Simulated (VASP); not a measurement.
Wanted: the native input for a VASP 6.6.1 run.

- Task: single point
- Functional: LDA
- Potentials or basis: VASP PAW LDA potentials, release 64 (Be)
- Cutoff: 600 eV
- k mesh: 17 × 17 × 17
- Occupations: fermi-dirac, width 0.1 eV
- Spin: non-collinear spin, zero start, spin-orbit coupling
- Starting moments: [[0.0, 0.0, 0.0]] μB
- Dipole correction: no
- Further INCAR settings: ALGO = Normal; EDIFF = 1e-06; NBANDS = 13

The structure of Be lies in POSCAR:

```
Be
1.0
    0.0000000000      1.5537504652      1.5537504652
    1.5537504652      0.0000000000      1.5537504652
    1.5537504652      1.5537504652      0.0000000000
Be
1
Direct
    0.0000000000      0.0000000000      0.0000000000
```

This isn't the form of Be at room conditions, which is hcp.

The input as run:

INCAR

```
SYSTEM = Be
  PREC = Accurate
  ENCUT = 600
  EDIFF = 1E-6
  ISMEAR = -1
  SIGMA = 0.1
  LREAL = .FALSE.
  LASPH = .TRUE.
  NELM = 200
  ALGO = Normal
  ISIF = 2
  LWAVE = .FALSE.
  LCHARG = .FALSE.
  MAGMOM = 0 0 0
  LORBIT = 11
  LSORBIT = .TRUE.
  GGA_COMPAT = .FALSE.
  LORBMOM = .TRUE.
  GGA = CA
  NBANDS = 13
```

KPOINTS

```
Automatic mesh
0
G
  17 17 17
  0 0 0
```

Potentials or basis: VASP PAW LDA potentials, release 64 (Be).

Run with:

```bash
$ cat potpaw_LDA.64/Be/POTCAR > POTCAR
$ mpirun -np 1 vasp_ncl > vasp.out
```

Results of the run:

```json
{"Pressure": "0.4 GPa", "Net moment": "0.00 μB per cell", "Valence electrons inside the program's atomic spheres": "Be 1.23"}
```

It took 39 s on 1 thread of Intel Xeon 8481C (shared host), peak memory 0.15 GiB.
